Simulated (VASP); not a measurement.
Set up this calculation in VASP 6.6.1, as the native input.

```
Task                   : relaxation of the atoms
Functional             : PBE
Potentials or basis    : VASP PAW PBE potentials, release 64 (Al, N)
Cutoff                 : 520 eV
k mesh                 : 9 × 9 × 6
Occupations            : gaussian, width 0.05 eV
Spin                   : no spin polarisation
Dipole correction      : no
Further INCAR settings : ALGO = Normal; EDIFF = 1e-07; IBRION = 2; EDIFFG = -0.01; NSW = 50
```

The structure of AlN lies in POSCAR:

```
AlN
1.0
    3.1298889828      0.0000000000     -0.2347416737
   -1.5649444914      2.7105633702      0.1173708369
   -0.3762717222      0.0000000000      5.0169562961
Al N
2 2
Direct
    0.3333333333      0.6666666667      0.0017290859
    0.6666666667      0.3333333333      0.5017290859
    0.3333333333      0.6666666667      0.3832709141
    0.6666666667      0.3333333333      0.8832709141
```

This cell differs from its parent crystal: engineering shear strain xz -0.1500, normal strain along z +0.0000.

These files were run (other wordings do the same):

INCAR

```
SYSTEM = AlN
PREC     = Accurate       ! precision mode
ENCUT    = 520            ! plane-wave cutoff, eV
EDIFF    = 1E-7           ! SCF threshold, eV
ISMEAR   = 0              ! smearing method
SIGMA    = 0.05           ! smearing width, eV
LREAL    = .FALSE.        ! projectors in reciprocal space
LASPH    = .TRUE.         ! aspherical terms in the spheres
NELM     = 80             ! most SCF steps
ALGO     = Normal         ! electronic algorithm
ISIF     = 2              ! what is computed and relaxed
LWAVE    = .FALSE.        ! write WAVECAR
LCHARG   = .FALSE.        ! write CHGCAR
GGA      = PE             ! functional
IBRION   = 2              ! ionic algorithm
NSW      = 50             ! ionic steps
EDIFFG   = -0.01          ! ionic threshold
```

KPOINTS

```
regular mesh
0
G
  9 9 6
  0 0 0
```

Potentials or basis: VASP PAW PBE potentials, release 64 (Al, N).

The run is started by

```sh
$ cat potpaw_PBE.64/Al/POTCAR potpaw_PBE.64/N/POTCAR > POTCAR
$ mpirun -np 1 vasp_std > vasp.out
```

It gave:

```
Energy gained by relaxing    : 10.8 meV/atom
Ionic steps                  : 9
Pressure after relaxing      : 0.2 GPa
Largest force after relaxing : 0.009 eV/Å
Band gap on the k mesh       : 3.44 eV
```

Caveat: the cell differs from its parent crystal (engineering shear strain xz -0.1500, normal strain along z +0.0000).

Wall time 92 s on 1 thread of Intel(R) Xeon(R) 6975P-C (Granite Rapids), on a shared host, peak memory 0.2 GiB.
